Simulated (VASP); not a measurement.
Input of a VASP 6.6.1 run:

File INCAR:

```
PREC = Accurate ; ENCUT = 520
EDIFF = 1E-7 ; ISMEAR = 0
SIGMA = 0.1 ; LREAL = F
LASPH = T ; NELM = 100
ALGO = Fast ; ISIF = 2
LWAVE = F ; LCHARG = F
GGA = PE ; NBANDS = 28
```

KPOINTS

```
regular mesh
0
Gamma
  6 6 6
```

The input POSCAR:

```
Zr3Si
1.0
    3.0444171252      1.7576950467      2.4860805109
   -3.0444171252      1.7576950467      2.4860805109
    0.0000000000     -3.5153900935      2.4860805109
Zr Si
3 1
Direct
    0.5000000000      0.5000000000      0.0000000000
    0.0000000000      0.5000000000      0.5000000000
    0.5000000000      0.0000000000      0.5000000000
    0.0000000000      0.0000000000      0.0000000000
```

Potentials or basis: VASP PAW PBE potentials, release 64 (Zr_sv, Si).

Run with:

```console
$ cat potpaw_PBE.64/Zr_sv/POTCAR potpaw_PBE.64/Si/POTCAR > POTCAR
$ mpirun -np 1 vasp_std > vasp.out
```

Task: What does it give for the band gap on the k mesh?

Result: Zero (band 20 reaches 10.41 eV, above the bottom of band 21 at 9.21 eV).

Task: Estimate the pressure.

Result: 0.1 GPa.

Cost: the PBE single point behind this (4 atoms in its input) took 41 s of wall time on one MPI rank of Intel Xeon 6975P-C (Granite Rapids). The host was shared with other jobs.
